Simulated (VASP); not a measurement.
Wanted: the native input for a VASP 6.6.1 run.

```yaml
Task: relaxation of cell and atoms
Functional: LDA
Potentials_or_basis: VASP PAW LDA potentials, release 64 (Te, Pb_d)
Cutoff: 500 eV
k_mesh: 6 × 6 × 6
Occupations: gaussian, width 0.02 eV
Spin: no spin polarisation
Dipole_correction: no
Further_INCAR_settings: ALGO = Normal; EDIFF = 1e-07; IBRION = 2; EDIFFG = -0.002; NSW = 100; ISIF = 3
```

The structure of TePb lies in POSCAR:

```
TePb
1.0
    0.0000000000      3.2270500000      3.2270500000
    3.2270500000      0.0000000000      3.2270500000
    3.2270500000      3.2270500000      0.0000000000
Te Pb
1 1
Direct
    0.5000000000      0.5000000000      0.5000000000
    0.0000000000      0.0000000000      0.0000000000
```

These files were run (other wordings do the same):

INCAR

```
ALGO     = Normal         # electronic algorithm
EDIFF    = 1E-7           # SCF threshold, eV
EDIFFG   = -0.002         # ionic threshold
ENCUT    = 500            # plane-wave cutoff, eV
GGA      = CA             # functional
GGA_COMPAT= False        
IBRION   = 2              # ionic algorithm
ISIF     = 3              # what is computed and relaxed
ISMEAR   = 0              # smearing method
LASPH    = True           # aspherical terms in the spheres
LCHARG   = False          # write CHGCAR
LREAL    = False          # projectors in reciprocal space
LWAVE    = False          # write WAVECAR
NELM     = 120            # most SCF steps
NELMIN   = 4            
NSW      = 100            # ionic steps
PREC     = Accurate       # precision mode
SIGMA    = 0.02           # smearing width, eV
```

KPOINTS

```
k-points
0
Gamma
  6 6 6
```

Potentials or basis: VASP PAW LDA potentials, release 64 (Te, Pb_d).

Command:

```bash
$ cat potpaw_LDA.64/Te/POTCAR potpaw_LDA.64/Pb_d/POTCAR > POTCAR
$ mpirun -np 1 vasp_std > vasp.out
```

It gave:

```json
{
  "Relaxed volume": "32.54 Å³/atom",
  "Relaxed cell": "a = 4.515 Å, b = 4.515 Å, c = 4.515 Å, α = 60.00°, β = 60.00°, γ = 60.00°",
  "Space group after relaxing (to 0.1 Å)": "Fm-3m (No. 225)",
  "Energy gained by relaxing": "5.1 meV/atom",
  "Ionic steps": "3",
  "Pressure after relaxing": "0.0 GPa",
  "Band gap on the k mesh": "0.56 eV"
}
```

Caveat: spin-orbit coupling is left out, which moves the levels of the heavy elements.

It took 40 s on 1 thread of Intel(R) Xeon(R) Processor (Emerald Rapids), with other jobs on the host, peak memory 0.18 GiB.
